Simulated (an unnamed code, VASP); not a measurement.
## Two plane-wave programs on Rh

File INCAR:

```
PREC = Accurate
ENCUT = 520
EDIFF = 1E-6
ISMEAR = 0
SIGMA = 0.15
LREAL = False
LASPH = True
NELM = 80
ALGO = Fast
ISIF = 2
LWAVE = False
LCHARG = False
GGA = PS
NBANDS = 14
```

File KPOINTS:

```
regular mesh
0
Gamma
  22 22 22
```

POSCAR

```
Rh
1.0
    0.0000000000      1.9490887500      1.9015500000
    1.9490887500      0.0000000000      1.9015500000
    1.9490887500      1.9490887500      0.0000000000
Rh
1
Direct
    0.0000000000      0.0000000000      0.0000000000
```

Input for the unnamed code:

```yaml
crystal:
  lattice:
    - [0.0, 1.94908875, 1.90155]
    - [1.94908875, 0.0, 1.90155]
    - [1.94908875, 1.94908875, 0.0]
  atoms:
    - { symbol: Rh, position: [0.0, 0.0, 0.0] }
basis:
  ecutwfc: 420
kpoints:
  mp_grid: { grid: [22, 22, 22] }
hamiltonian:
  xc: pbesol
scf:
  occupations: { method: gaussian, width: 0.15 }
output:
  forces: true
  stress: true
  eigenvalues: true
```

Change from the starting cell: strain +0.025 along x and y, +0.000 along z, atoms carried along.

Alike in both runs: task single point; functional PBEsol; k mesh 22 × 22 × 22; occupations gaussian, width 0.15 eV; no spin polarisation.

|  | VASP | unnamed code |
| --- | --- | --- |
| version | VASP 6.6.1 | unnamed code |
| potentials or method | VASP PAW PBE potentials, release 64 (Rh_pv) | scalar-relativistic, plane waves, PAW |
| plane-wave cutoff (eV) | 520 | 420 |
| valence electrons in the cell | 15 | 17 |

|  | VASP | unnamed code | unnamed code less VASP |
| --- | --- | --- | --- |
| gap on the k mesh at the Fermi level (eV) | none | none | - |
| pressure (GPa) | -16.7 | -16.6 | +0.09 |
| traceless stress, the component that is largest in VASP (GPa) | 3.44 | 3.45 | +0.010 |

VASP's potentials were made for PBE, not for PBEsol. A gap of «none» marks a metal or a gap that the smearing closes. VASP's potentials hold 15 valence electrons a cell and the unnamed code's 17, so a difference there can come from the potentials and not from the codes.

Time and hardware:

- unnamed code: 5.6 s of wall time on 1 thread of an Intel Xeon Platinum 8488C (Sapphire Rapids), started by `dft run input.yaml --threads 1 --pin off --max-ram 2560MiB --backend cpu --events-out ev --progress --plain --runs-dir out`.

Each time is that of a single run on a shared host, so it is rough. A time includes anything else that the run computed. The unnamed code was a development build.
